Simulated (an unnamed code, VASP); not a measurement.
## BaO in VASP and in the unnamed code

```
CELL_PARAMETERS angstrom
0.00000 2.75000 2.75000
2.75000 0.00000 2.75000
2.75000 2.75000 0.00000
ATOMIC_POSITIONS crystal
Ba 0.00000 0.00000 0.00000
O 0.50000 0.50000 0.50000
```

Alike in both runs: task single point; functional PBE; k mesh 8 × 8 × 8; occupations gaussian, width 0.022 eV; no spin polarisation.

```csv
,VASP,unnamed code
version,VASP 6.6.1,unnamed code
potentials or method,"VASP PAW PBE potentials, release 64 (Ba_sv, O)",unnamed-code PAW
plane-wave cutoff (eV),600,420
valence electrons in the cell,16,16
```

VASP gave:

| Property | Result |
| --- | --- |
| gap on the k mesh at the Fermi level (eV) | 1.90 |
| least direct gap on the mesh (eV) | 1.90 |
| pressure (GPa) | 4.8 |

Task: Which values does the unnamed code return?

Result: gap on the k mesh at the Fermi level (eV): 1.97; least direct gap on the mesh (eV): 1.97; pressure (GPa): 3.0.

Spin-orbit coupling is off throughout.

Cost of the runs:

|  | VASP | unnamed code |
| --- | --- | --- |
| wall time | not given | 0.49 s |
| run on | 1 core | 2 threads |
| processor | Intel Xeon Platinum 8488C (Sapphire Rapids) | Intel Xeon 6975P-C (Granite Rapids) |
| launch command | `mpirun -np 1 vasp_std > vasp.out` | `dft run input.yaml --threads 2 --pin off --max-ram 5632MiB --backend cpu --events-out ev --progress --plain --runs-dir out` |

Each run was timed once on a shared host, so it is rough. A time includes anything else that the run computed. The unnamed code was a development build.
